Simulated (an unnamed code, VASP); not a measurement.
## Ag2IBr: VASP beside the unnamed code

The input POSCAR:

```
Ag2IBr
1.0
    4.1979551513      0.0000000000      0.0000000000
    0.0000000000      4.1979551513      0.0000000000
    0.0000000000      0.0000000000      5.8459790478
Br Ag I
1 2 1
Direct
    0.0000000000      0.0000000000      0.0000000000
    0.0000000000      0.0000000000      0.5000000000
    0.5000000000      0.5000000000      0.0000000000
    0.5000000000      0.5000000000      0.5000000000
```

Contents of INCAR.step1:

```
ALGO = Normal
EDIFF = 1E-4
ENCUT = 520
GGA = PE
ISMEAR = 0
LASPH = True
LCHARG = False
LREAL = False
LWAVE = True
NBANDS = 26
NELM = 60
PREC = Accurate
SIGMA = 0.01
```

The input INCAR.step2:

```
ALGO = Normal
EDIFF = 1E-7
ENCUT = 520
ISIF = 2
ISMEAR = 0
ISTART = 1
LASPH = True
LCHARG = False
LMIXTAU = True
LREAL = False
LWAVE = False
METAGGA = R2SCAN
NBANDS = 26
NELM = 60
PREC = Accurate
SIGMA = 0.01
```

File KPOINTS:

```
k-points
0
Gamma
  6 6 4
```

Input for the unnamed code:

```yaml
crystal:
  lattice:
    - [4.1979551513, 0.0, 0.0]
    - [0.0, 4.1979551513, 0.0]
    - [0.0, 0.0, 5.8459790478]
  atoms:
    - { symbol: Br, position: [0.0, 0.0, 0.0] }
    - { symbol: Ag, position: [0.0, 0.0, 0.5] }
    - { symbol: I, position: [0.5, 0.5, 0.5] }
    - { symbol: Ag, position: [0.5, 0.5, 0.0] }
kpoints:
  mp_grid: { grid: [6, 6, 4] }
hamiltonian:
  xc: r2scan
scf:
  occupations: { method: fixed }
  n_extra_bands: 5
output:
  forces: true
  stress: true
  eigenvalues: true
```

Alike in both runs: task single point; functional r2SCAN; k mesh 6 × 6 × 4; no spin polarisation.

```csv
,VASP,unnamed code
version,VASP 6.6.1,unnamed code
potentials or method,"VASP PAW PBE potentials, release 64 (Br, Ag, I)","plane waves, PAW"
plane-wave cutoff (eV),520,500
occupations,"gaussian, width 0.01 eV",fixed
valence electrons in the cell,36,62
```

The unnamed code gave:

| Item | Value |
| --- | --- |
| gap on the k mesh at the Fermi level (eV) | 0.97 |
| pressure (GPa) | 1.4 |

Q: Estimate VASP's values.

A: gap on the k mesh at the Fermi level (eV): 0.93; pressure (GPa): 1.3.

VASP's potentials were made for PBE, not for r2SCAN. VASP's potentials hold 36 valence electrons a cell and the unnamed code's 62, so a difference there can come from the potentials and not from the codes.

Spin-orbit coupling is off throughout.

Run times:

|  | VASP | unnamed code |
| --- | --- | --- |
| wall time | not given | 9.7 s |
| run on | 1 core | 2 threads |
| processor | Intel Xeon 6975P-C (Granite Rapids) | Arm Neoverse V1 |
| launch command | `mpirun -np 1 vasp_std > vasp.out` | `dft run input.yaml --threads 2 --pin off --max-ram 2764MiB --backend cpu --events-out ev --progress --plain --runs-dir out` |

Each run was timed once on a host shared with other jobs, which can slow it. A time includes anything else that the run computed. The unnamed code was a development build.
